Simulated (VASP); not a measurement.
Here is a VASP 6.6.1 calculation.

The input POSCAR:

```
SiC
1.0
    1.5375975033     -2.6631969973      0.0000000000
    0.0000000000      0.0000000000     -5.0481668562
    9.8406240211      4.2611151958      0.0000000000
Si C
8 8
Direct
    0.1666666667      0.9953971175      0.8333333333
   -0.0333333333      0.9953971175      0.0833333333
    0.3666666667      0.9953971175      0.3333333333
   -0.2333333333      0.9953971175      0.5833333333
    0.6333333333      0.4953971175      0.9166666667
    0.4333333333      0.4953971175      0.1666666667
    0.8333333333      0.4953971175      0.4166666667
    0.2333333333      0.4953971175      0.6666666667
    0.1666666667      0.6196028825      0.8333333333
   -0.0333333333      0.6196028825      0.0833333333
    0.3666666667      0.6196028825      0.3333333333
   -0.2333333333      0.6196028825      0.5833333333
    0.6333333333      0.1196028825      0.9166666667
    0.4333333333      0.1196028825      0.1666666667
    0.8333333333      0.1196028825      0.4166666667
    0.2333333333      0.1196028825      0.6666666667
```

INCAR.step1

```
SYSTEM = SiC
ALGO     = Normal         ! electronic algorithm
EDIFF    = 1E-4           ! SCF threshold, eV
ENCUT    = 520            ! plane-wave cutoff, eV
GGA      = PE             ! functional
ISMEAR   = 0              ! smearing method
LASPH    = .True.         ! aspherical terms in the spheres
LCHARG   = .False.        ! write CHGCAR
LREAL    = Auto         
LWAVE    = .True.         ! write WAVECAR
NBANDS   = 46             ! bands
NELM     = 100            ! most SCF steps
PREC     = Accurate       ! precision mode
SIGMA    = 0.05           ! smearing width, eV
```

INCAR.step2

```
SYSTEM = SiC
ALGO     = Normal         ! electronic algorithm
EDIFF    = 1E-7           ! SCF threshold, eV
ENCUT    = 520            ! plane-wave cutoff, eV
ISIF     = 2              ! what is computed and relaxed
ISMEAR   = 0              ! smearing method
ISTART   = 1            
LASPH    = .True.         ! aspherical terms in the spheres
LCHARG   = .False.        ! write CHGCAR
LMIXTAU  = .True.       
LREAL    = Auto         
LWAVE    = .False.        ! write WAVECAR
METAGGA  = R2SCAN         ! meta-GGA
NBANDS   = 46             ! bands
NELM     = 100            ! most SCF steps
PREC     = Accurate       ! precision mode
SIGMA    = 0.05           ! smearing width, eV
```

File KPOINTS:

```
k-points
0
Gamma
  7 5 2
  0 0 0
```

Potentials or basis: VASP PAW PBE potentials, release 64 (Si, C).

Run with:

```sh
$ cat potpaw_PBE.64/Si/POTCAR potpaw_PBE.64/C/POTCAR > POTCAR
$ cp INCAR.step1 INCAR
$ mpirun -np 1 vasp_std > vasp.out
$ cp INCAR.step2 INCAR
$ mpirun -np 1 vasp_std > vasp.out
```

**Question.** Predict the largest force.

**Answer.** 1.408 eV/Å.

**Question.** Estimate the pressure.

**Answer.** -1.7 GPa.

**Question.** Estimate the band gap on the k mesh.

**Answer.** 1.17 eV (least direct gap 2.06 eV).

Stress tensor (GPa, compression positive):
```
-3.68 10.83  0.00
10.83  2.09  0.00
 0.00  0.00 -3.43
```

Caveat: the cell differs from its parent crystal (the part above a cut slid along it); the stress differs along the axes, from -4 to 2 GPa; the PAW data sets were made with another functional, which shifts forces and pressure a little. A k mesh can miss the band edges.

Run time: the r2SCAN single point behind this (16 atoms in its input) took 17 min of wall time on one MPI rank of Intel Xeon 8259CL. The host was shared with other jobs, which can slow a run.
